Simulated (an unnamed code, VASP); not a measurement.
**MgSe: VASP beside the unnamed code**

File INCAR:

```
PREC = Accurate ; ENCUT = 520
EDIFF = 1E-8 ; ISMEAR = -1
SIGMA = 0.01 ; LREAL = F
LASPH = T ; NELM = 120
ALGO = Normal ; ISIF = 2
LWAVE = F ; LCHARG = F
GGA = PE ; LEFG = T
NBANDS = 16 ; GGA_COMPAT = F
```

File KPOINTS:

```
Automatic mesh
0
Gamma
  7 7 4
```

The input POSCAR:

```
MgSe
1.0
    4.2636818855      0.0000000000      0.0000000000
   -2.1318409427      3.6924568265      0.0000000000
    0.0000000000      0.0000000000      6.8167178300
Mg Se
2 2
Direct
    0.6666666667      0.3333333333      0.4983122400
    0.3333333333      0.6666666667      0.9983122400
    0.6666666667      0.3333333333      0.8766877600
    0.3333333333      0.6666666667      0.3766877600
```

Input for the unnamed code:

```yaml
crystal:
  lattice:
    - [4.2636818855, 0.0, 0.0]
    - [-2.1318409427, 3.6924568265, 0.0]
    - [0.0, 0.0, 6.81671783]
  atoms:
    - { symbol: Mg, position: [0.6666666667, 0.3333333333, 0.49831224] }
    - { symbol: Mg, position: [0.3333333333, 0.6666666667, 0.99831224] }
    - { symbol: Se, position: [0.6666666667, 0.3333333333, 0.87668776] }
    - { symbol: Se, position: [0.3333333333, 0.6666666667, 0.37668776] }
kpoints:
  mp_grid: { grid: [7, 7, 4] }
scf:
  occupations: { method: fermi_dirac, width: 0.01 }
hamiltonian:
  xc: pbe
  pseudopotentials: { kind: all_electron, datasets: crystal }
output:
  forces: true
  stress: true
  eigenvalues: true
  efg: { contact_densities: true }
```

Change from the starting cell: equal xx and yy strain of +1 %, crystal datasets.

Alike in both runs: task electric field gradients; functional PBE; k mesh 7 × 7 × 4; occupations fermi-dirac, width 0.01 eV; no spin polarisation.

```csv
,VASP,unnamed code
version,VASP 6.6.1,unnamed code
potentials or method,"VASP PAW PBE potentials, release 64 (Mg, Se), cutoff 520 eV","all-electron PAW with datasets made for the crystal, scalar-relativistic"
```

VASP gave:

```
gap on the k mesh at the Fermi level (eV)                     : 2.56
pressure (GPa)                                                : 0.1
traceless stress, the component that is largest in VASP (GPa) : 0.53
rms of the force components (eV/Å)                            : 0.042
size of Vzz on the site where it differs most (V/Å²)          : 0.3
```

Task: What did the unnamed code give for the same quantities?

Result: gap on the k mesh at the Fermi level (eV): 2.56; pressure (GPa): 0.2; traceless stress, the component that is largest in VASP (GPa): 0.52; rms of the force components (eV/Å): 0.042; size of Vzz on the site where it differs most (V/Å²): 0.2.

Atom by atom the forces differ by 0.000 eV/Å (rms over components). The unnamed code ran all-electron here, and VASP with PAW potentials.

Cost of the runs:

|  | VASP | unnamed code |
| --- | --- | --- |
| wall time | not given | 9 s |
| run on | 1 core | 1 thread |
| processor | Intel Xeon 8259CL | Intel Xeon Platinum 8488C (Sapphire Rapids) |
| launch command | `mpirun -np 1 vasp_std > vasp.out` | `dft run input.yaml --threads 1 --pin off --max-ram 6144MiB --backend cpu --events-out ev --progress --plain --runs-dir out` |

Each run was timed once on a shared host, so it is rough. A time includes anything else that the run computed. The unnamed code was a development build. These times show the scale of the cost.
